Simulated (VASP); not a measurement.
# AlAs (gw) (Imm2) in VASP: single point with PBEsol

Aim: the single point of AlAs (gw) with PBEsol.

Program: VASP 6.6.1. These are calculated values, not measurements. Logs are shortened: lines on timing, memory, paths and dates and some standing lists are left out, and cuts for length are marked.

## (1) The cell of the first run

The structure is orthorhombic, space group Imm2 (No. 44). Conventional cell: a = 3.972 Å, b = 4.014 Å, c = 5.702 Å, α = 90.00°, β = 90.00°, γ = 90.00°. Within 3.2 Å of Al (site symmetry mm2) lie 4 As at 2.45 to 2.46 Å. Within 3.2 Å of As (site symmetry mm2) lie 4 Al at 2.45 to 2.46 Å.

## (2) Single point, PBEsol

INCAR

```
SYSTEM = AlAs
PREC = Accurate
ENCUT = 500
EDIFF = 1E-6
ISMEAR = 0
SIGMA = 0.01
LREAL = .FALSE.
LASPH = .TRUE.
NELM = 120
ALGO = Normal
ISIF = 2
LWAVE = .FALSE.
LCHARG = .FALSE.
GGA = PS
NBANDS = 11
GGA_COMPAT = .FALSE.
```

KPOINTS

```
regular mesh
0
G
  4 4 4
  0 0 0
```

POSCAR

```
AlAs
1.0
   -0.0145753979      2.8235014292      2.8511002032
    2.8235014292     -0.0145753979      2.8511002032
    2.8089260313      2.8089260313      0.0000000000
Al As
1 1
Direct
   -0.0007881609     -0.0007881609      0.0007881609
    0.2507881609      0.2507881609      0.2492118391
```

Potentials or basis: VASP PAW PBE potentials, release 64 (Al, As).

Run with:

```
cat potpaw_PBE.64/Al/POTCAR potpaw_PBE.64/As/POTCAR > POTCAR
mpirun -np 1 vasp_std > vasp.out
```

OUTCAR:

```text
SYSTEM = AlAs
   PREC = Accurate
   ENCUT = 500
   EDIFF = 1E-6
   ISMEAR = 0
   LREAL = .FALSE.
   LASPH = .TRUE.
   NELM = 120
   ISIF = 2
   GGA = PS

 ion  position               nearest neighbor table
   1  0.999  0.999  0.001-   2 2.45   2 2.45   2 2.46   2 2.46
   2  0.251  0.251  0.249-   1 2.45   1 2.45   1 2.46   1 2.46

  LATTYP: Found a body centered orthorhombic cell.
 ALAT       =     3.9724212892
 B/A-ratio  =     1.0103779151
 C/A-ratio  =     1.4354470464

  Lattice vectors:

 A1 = (   0.0145753979,  -2.8235014292,  -2.8511002032)
 A2 = (  -0.0145753979,   2.8235014292,  -2.8511002032)
 A3 = (   2.8235014292,  -0.0145753979,   2.8511002032)

Analysis of symmetry for initial positions (statically):
=====================================================================
 Subroutine PRICEL returns:
 Original cell was already a primitive cell.

 Routine SETGRP: Setting up the symmetry group for a
 body centered orthorhombic supercell.

 Subroutine GETGRP returns: Found  4 space group operations
 (whereof  4 operations were pure point group operations)
 out of a pool of  8 trial point group operations.

The static configuration has the point symmetry C_2v.

Analysis of symmetry for dynamics (positions and initial velocities):
=====================================================================
 Subroutine PRICEL returns:
 Original cell was already a primitive cell.

 Routine SETGRP: Setting up the symmetry group for a
 body centered orthorhombic supercell.

 Subroutine GETGRP returns: Found  4 space group operations
 (whereof  4 operations were pure point group operations)
 out of a pool of  8 trial point group operations.

The dynamic configuration has the point symmetry C_2v.

 Subroutine INISYM returns: Found  4 space group operations
 (whereof  4 operations are pure point group operations),
 and found     1 'primitive' translations

----------------------------------------------------------------------------------------

                                     Primitive cell

  volume of cell :      45.4576

  direct lattice vectors                    reciprocal lattice vectors
    -0.014575398  2.823501429  2.851100203    -0.176175640  0.176175640  0.175370897
     2.823501429 -0.014575398  2.851100203     0.176175640 -0.176175640  0.175370897
     2.808926031  2.808926031  0.000000000     0.178003975  0.178003975 -0.175370897

  length of vectors
     4.012623223  4.012623223  3.972421289     0.304681249  0.304681249  0.306799254

  position of ions in fractional coordinates (direct lattice)
     0.999211839  0.999211839  0.000788161
     0.250788161  0.250788161  0.249211839

  ion indices of the primitive-cell ions
   primitive index   ion index
                 1           1
                 2           2

----------------------------------------------------------------------------------------

 KPOINTS: regular mesh

Automatic generation of k-mesh.
 Grid dimensions read from file:
 generate k-points for:    4    4    4

 Generating k-lattice:

  Cartesian coordinates                     Fractional coordinates (reciprocal lattice)
    -0.044043910  0.044043910  0.043842724     0.250000000  0.000000000  0.000000000
     0.044043910 -0.044043910  0.043842724     0.000000000  0.250000000  0.000000000
     0.044500994  0.044500994 -0.043842724    -0.000000000 -0.000000000  0.250000000

  Length of vectors
     0.076170312  0.076170312  0.076699813

  Shift w.r.t. Gamma in fractional coordinates (k-lattice)
     0.000000000  0.000000000  0.000000000

 Subroutine IBZKPT returns following result:
 ===========================================

 Found     18 irreducible k-points:

 Following reciprocal coordinates:
            Coordinates               Weight
  0.000000  0.000000  0.000000      1.000000
  0.250000  0.000000  0.000000      4.000000
  0.500000  0.000000  0.000000      2.000000
  0.250000  0.250000  0.000000      2.000000
  0.500000  0.250000  0.000000      4.000000
 -0.250000  0.250000  0.000000      2.000000
[... 10 lines left out ...]
  0.250000  0.250000  0.500000      2.000000
 -0.250000  0.250000  0.500000      2.000000
   k-points           NKPTS =     18   k-points in BZ     NKDIM =     18   number of bands    NBANDS=     11
   number of dos      NEDOS =    301   number of ions     NIONS =      2
   total plane-waves  NPLWV =  27000
   dimension x,y,z NGX =    30 NGY =   30 NGZ =   30
   dimension x,y,z NGXF=    60 NGYF=   60 NGZF=   60
   ions per type =               1   1
   NGX,Y,Z   is equivalent  to a cutoff of  12.43, 12.43, 12.56 a.u.
   NGXF,Y,Z  is equivalent  to a cutoff of  24.86, 24.86, 25.11 a.u.
 SYSTEM =  AlAs
   PREC   = accura    normal or accurate (medium, high low for compatibility)
   ISTART =      0    job   : 0-new  1-cont  2-samecut
   ICHARG =      2    charge: 1-file 2-atom 10-const
   ISPIN  =      1    spin polarized calculation?
   LNONCOLLINEAR =      F non collinear calculations
   LSORBIT =      F    spin-orbit coupling
   LASPH  =      T    aspherical Exc in radial PAW
   ENCUT  =  500.0 eV  36.75 Ry    6.06 a.u.   7.32  7.32  7.24*2*pi/ulx,y,z
   NELM   =    120;   NELMIN=  2; NELMDL= -5     # of ELM steps
   EDIFF  = 0.1E-05   stopping-criterion for ELM
   LREAL  =      F    real-space projection
   EDIFFG = 0.1E-04   stopping-criterion for IOM
   NSW    =      0    number of steps for IOM
   IBRION =     -1    ionic relax: 0-MD 1-quasi-New 2-CG
   NFREE  =      0    steps in history (QN), initial steepest desc. (CG)
   ISIF   =      2    stress and relaxation
   ISYM   =      2    0-nonsym 1-usesym 2-fastsym
   POTIM  = 0.5000    time-step for ionic-motion
   TEBEG  =    0.0;   TEEND  =   0.0 temperature during run
   PSTRESS=    0.0 pullay stress
   NELECT =       8.0000    total number of electrons
   NUPDOWN=      -1.0000    fix difference up-down
   EMIN   =  10.00;   EMAX   =-10.00  energy-range for DOS
   EFERMI =   0.00;   METHOD = LEGACY
   ISMEAR =     0;   SIGMA  =   0.01  broadening in eV -4-tet -1-fermi 0-gaus
   EFERMI_NEDOS =   21; number of points for ismear=-14 and -15
   IALGO  =     38    algorithm
   IMIX   =      4    mixing-type and parameters
     AMIX     =   0.40;   BMIX     =  1.00
     AMIX_MAG =   1.60;   BMIX_MAG =  1.00
  volume/ion in A,a.u.               =      22.73       153.38
  Fermi-wavevector in a.u.,A,eV,Ry     =   0.917422  1.733676 11.451524  0.841663
  Thomas-Fermi vector in A             =   2.042389
   LORBIT       =      0    0 simple, 1 ext, 2 COOP (PROOUT), +10 PAW based schemes
   GGA     = PS    functional components
   LHFCALC =     F    Hartree Fock is set to
   AEXX    =    0.0000 exact exchange contribution
   IVDW    =     0    specifies the selected vdW correction
   LEPSILON=     F    determine dielectric tensor
   LRPA    =     F    only Hartree local field effects (RPA)
 non-spin polarized calculation
 Gauss-broadening in eV      SIGMA  =   0.01
  energy-cutoff  :      500.00
  volume of cell :       45.46
 maximum number of plane-waves:      1171
 NGX is ok and might be reduce to    30
   NGX = 15   NGY = 15   NGZ = 15

 number of electron       8.0000000 magnetization

 Free energy of the ion-electron system (eV)
  ---------------------------------------------------
  ext. energy  EPLUGINS =         0.00000000
  ---------------------------------------------------
  free energy    TOTEN  =        -9.94183891 eV

  energy without entropy =       -9.94183891  energy(sigma->0) =       -9.94183891

 E-fermi :   3.9485     XC(G=0):  -9.1696

 val. band max:        3.8866653645   @ k =   0.0000   0.0000   0.0000
 cond. band min:       5.1000166996   @ k =   0.5000   0.0000   0.5000
 fundamental gap:      1.2133513352
 Fermi energy:         3.9485144424

 k-point     1 :       0.0000    0.0000    0.0000
  band No.  band energies     occupation
      1      -8.0511      2.00000
      2       3.7912      2.00000
      3       3.7952      2.00000
      4       3.8867      2.00000
      5       5.7698      0.00000
      6       7.9887      0.00000
      7       8.0665      0.00000
      8       8.1070      0.00000
      9      12.4972      0.00000
     10      12.6912      0.00000
     11      12.8730      0.00000

 k-point     2 :       0.2500    0.0000    0.0000
  band No.  band energies     occupation
      1      -7.4764      2.00000
      2       0.3800      2.00000
      3       3.3102      2.00000
      4       3.4173      2.00000
      5       6.3852      0.00000
      6       8.6452      0.00000
      7       8.7317      0.00000
      8      10.1520      0.00000
      9      11.9937      0.00000
     10      12.1161      0.00000
     11      13.0459      0.00000

 k-point     3 :       0.5000    0.0000    0.0000
  band No.  band energies     occupation
      1      -6.6362      2.00000
      2      -1.8023      2.00000
      3       2.9625      2.00000
      4       3.0789      2.00000
      5       5.9143      0.00000
      6       8.3964      0.00000
      7       8.5098      0.00000
      8      11.4029      0.00000
      9      14.8346      0.00000
     10      15.2466      0.00000
     11      15.2947      0.00000

 k-point     4 :       0.2500    0.2500    0.0000
  band No.  band energies     occupation
      1      -7.2795      2.00000
      2       0.5571      2.00000
      3       2.4434      2.00000
      4       2.5592      2.00000
      5       6.3292      0.00000
      6       7.5043      0.00000
      7      10.5731      0.00000
      8      10.6265      0.00000
      9      11.0959      0.00000
     10      13.9522      0.00000
     11      15.8593      0.00000

 k-point     5 :       0.5000    0.2500    0.0000
  band No.  band energies     occupation
      1      -6.4074      2.00000
      2      -1.2783      2.00000
      3       1.0342      2.00000
      4       2.2935      2.00000
      5       6.3689      0.00000
      6       8.8717      0.00000
      7      10.0952      0.00000
      8      10.7415      0.00000
      9      14.0293      0.00000
     10      15.2051      0.00000
     11      16.5420      0.00000
[... 127 lines left out ...]
 k-point    15 :       0.2500    0.0000    0.5000
  band No.  band energies     occupation
      1      -6.3751      2.00000
      2      -1.2438      2.00000
      3       1.0609      2.00000
      4       2.1681      2.00000
      5       6.2391      0.00000
      6       8.8501      0.00000
      7      10.0602      0.00000
      8      10.6408      0.00000
      9      14.0697      0.00000
     10      15.2714      0.00000
     11      16.5978      0.00000

 k-point    16 :       0.5000    0.0000    0.5000
  band No.  band energies     occupation
      1      -6.0574      2.00000
      2      -1.6102      2.00000
      3       1.6103      2.00000
      4       1.6105      2.00000
      5       5.1000      0.00000
      6       5.9857      0.00000
      7      13.9646      0.00000
      8      14.1388      0.00000
      9      15.4942      0.00000
     10      16.2595      0.00000
     11      16.4120      0.00000

 k-point    17 :       0.2500    0.2500    0.5000
  band No.  band energies     occupation
      1      -6.6842      2.00000
      2      -0.7571      2.00000
      3       0.8930      2.00000
      4       2.9197      2.00000
      5       7.1244      0.00000
      6       9.3961      0.00000
      7       9.6386      0.00000
      8       9.9982      0.00000
      9      11.3362      0.00000
     10      14.2133      0.00000
     11      16.1321      0.00000

 k-point    18 :      -0.2500    0.2500    0.5000
  band No.  band energies     occupation
      1      -6.0260      2.00000
      2      -1.2685      2.00000
      3       0.6055      2.00000
      4       0.9560      2.00000
      5       7.9727      0.00000
      6       9.3436      0.00000
      7       9.3439      0.00000
      8       9.6942      0.00000
      9      14.4398      0.00000
     10      16.1845      0.00000
     11      16.4245      0.00000

------------------------ aborting loop because EDIFF is reached ----------------------------------------

  FORCE on cell =-STRESS in cart. coord.  units (eV):
  Direction    XX          YY          ZZ          XY          YZ          ZX
  --------------------------------------------------------------------------------------
  -------------------------------------------------------------------------------------
  Total        0.3176054      0.3176054      0.1619931      0.1543698      0.0000000      0.0000000
  in kB       11.1941621     11.1941621      5.7095280      5.4408411      0.0000000      0.0000000
  external PRESSURE =       9.3659508 kB  Pullay stress =       0.0000000 kB

 VOLUME and BASIS-vectors are now :
 -----------------------------------------------------------------------------
  energy-cutoff  :      500.00
  volume of cell :       45.46
      direct lattice vectors                 reciprocal lattice vectors
    -0.014575398  2.823501429  2.851100203    -0.176175640  0.176175640  0.175370897
     2.823501429 -0.014575398  2.851100203     0.176175640 -0.176175640  0.175370897
     2.808926031  2.808926031  0.000000000     0.178003975  0.178003975 -0.175370897

 POSITION                                       TOTAL-FORCE (eV/Angst)
 -----------------------------------------------------------------------------------
      2.80893      2.80893      5.69771        -0.000000     -0.000000      0.003480
      1.40446      1.40446      1.43004         0.000000      0.000000     -0.003480
 -----------------------------------------------------------------------------------
    total drift:                               -0.000000     -0.000000     -0.000000

  FREE ENERGIE OF THE ION-ELECTRON SYSTEM (eV)
  ---------------------------------------------------
  free  energy   TOTEN  =        -9.9418389121 eV

  energy  without entropy=       -9.9418389121  energy(sigma->0) =       -9.94183891
```

Run time: 9.4 s. Hardware: 1 thread of Intel Xeon Platinum 8375C at 2.90GHz (Ice Lake), shared host; peak memory 0.16 GiB.

What came out:

- Free energy: -9.9418 eV
- Pressure: 0.9 GPa
- Largest force: 0.003 eV/Å
- Band gap on the k mesh: 1.21 eV, indirect (least direct gap 1.88 eV)

Forces on the atoms (eV/Å):
```
Al   0.000  0.000  0.003
As   0.000  0.000 -0.003
```

Stress tensor (GPa, compression positive):
```
1.12 0.54 0.00
0.54 1.12 0.00
0.00 0.00 0.57
```

Levels at points of the mesh, in eV from the valence-band top:
```
           k point  band 1  band 2  band 3  band 4  band 5  band 6  band 7  band 8  band 9
(0.00, 0.00, 0.00)  -11.94   -0.10   -0.09    0.00    1.88    4.10    4.18    4.22    8.61
(0.50, 0.00, 0.00)  -10.52   -5.69   -0.92   -0.81    2.03    4.51    4.62    7.52   10.95
(0.50, 0.50, 0.00)   -9.98   -5.56   -2.27   -2.15    1.25    2.20   10.18   10.21   11.52
(0.00, 0.00, 0.50)  -10.49   -5.66   -0.94   -0.89    1.94    4.49    4.53    7.46   10.95
(0.50, 0.00, 0.50)   -9.94   -5.50   -2.28   -2.28    1.21    2.10   10.08   10.25   11.61
```

Caveat: the k points lie up to 0.48 Å⁻¹ apart; the PAW data sets were made with another functional, which shifts forces and pressure a little. A k mesh can miss the band edges.
